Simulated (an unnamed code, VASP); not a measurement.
HfO2 in VASP and in the unnamed code

```
Hf O
1.0
     3.57669    0.00000    0.00000
     0.00000    3.57669    0.00000
     0.00000    0.00000    5.20222
Hf O
2 4
Direct
  0.00000 0.00000 0.00000
  0.50000 0.50000 0.50000
  0.00000 0.50000 0.30379
  0.00000 0.50000 0.80379
  0.50000 0.00000 0.69621
  0.50000 0.00000 0.19621
```

Alike in both runs: task single point; functional PBE0; k mesh 4 × 4 × 4; no spin polarisation.

|  | VASP | unnamed code |
| --- | --- | --- |
| version | VASP 6.6.1 | unnamed code |
| potentials or method | VASP PAW PBE potentials, release 64 (Hf_pv, O) | plane waves, PAW |
| plane-wave cutoff (eV) | 520 | 420 |
| occupations | gaussian, width 0.01 eV | fixed |
| valence electrons in the cell | 44 | 76 |

```csv
,VASP,unnamed code,unnamed code less VASP
gap on the k mesh at the Fermi level (eV),7.07,7.13,+0.057
pressure (GPa),-4.6,0.0,+4.60
"traceless stress, the component that is largest in VASP (GPa)",0.05,-0.27,-0.316
rms of the force components (eV/Å),0.027,0.022,-0.0048
```

Atom by atom the forces differ by 0.048 eV/Å (rms over components). One of these differences is far larger than is usual between the two programs; its cause wasn't traced. VASP's potentials hold 44 valence electrons a cell and the unnamed code's 76, so a difference there can come from the potentials and not from the codes. The unnamed code's warnings: stress exchange threshold loose, stress scf threshold loose.

The k mesh is coarse, so the values compare programs but aren't converged. Neither program's run includes spin-orbit coupling.

Cost of the runs:

- unnamed code: 115 s of wall time on 1 NVIDIA H100 GPU, with 2 threads of an AMD EPYC 7R13 (Zen 3).

Each run was timed once on a shared host, so it is rough. A time includes anything else that the run computed. The unnamed code was a development build.
